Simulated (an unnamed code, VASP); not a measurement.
One calculation of SiGe2, two programs

```
Si Ge
1.0
     3.99785    0.00000    0.00000
    -1.99893    3.46224    0.00000
     0.00000    0.00000   19.57372
Si Ge
4 8
Direct
  0.00000 0.00000 0.06037
  0.00000 0.00000 0.56037
  0.00000 0.00000 0.43963
  0.00000 0.00000 0.93963
  0.66667 0.33333 0.10093
  0.66667 0.33333 0.60093
  0.66667 0.33333 0.22817
  0.66667 0.33333 0.72817
  0.33333 0.66667 0.39907
  0.33333 0.66667 0.89907
  0.33333 0.66667 0.27183
  0.33333 0.66667 0.77183
```

Alike in both runs: task single point; functional PBE; k mesh 6 × 6 × 1; occupations gaussian, width 0.1 eV; no spin polarisation.

|  | VASP | unnamed code |
| --- | --- | --- |
| version | VASP 6.6.1 | unnamed code |
| potentials or method | VASP PAW PBE potentials, release 64 (Si, Ge_d) | scalar-relativistic, plane waves, PAW |
| plane-wave cutoff (eV) | 520 | 420 |
| valence electrons in the cell | 128 | 128 |

|  | VASP | unnamed code | unnamed code less VASP |
| --- | --- | --- | --- |
| gap on the k mesh at the Fermi level (eV) | 0.44 | 0.44 | -0.004 |
| least direct gap on the mesh (eV) | 0.45 | 0.45 | -0.004 |
| pressure (GPa) | -0.1 | -0.1 | +0.07 |
| traceless stress, the component that is largest in VASP (GPa) | -0.23 | -0.25 | -0.019 |
| rms of the force components (eV/Å) | 0.008 | 0.006 | -0.0013 |

Atom by atom the forces differ by 0.001 eV/Å (rms over components).

Cost of the runs:

- unnamed code: 13 s of wall time on 1 thread of an Intel Xeon at 2.5 GHz (Skylake/Cascade Lake), started by `dft run input.yaml --threads 1 --pin off --max-ram 2560MiB --backend cpu --events-out ev --progress --plain --runs-dir out`.

Each time is that of a single run on a host shared with other jobs, which can slow it. A time includes anything else that the run computed. The unnamed code was a development build.
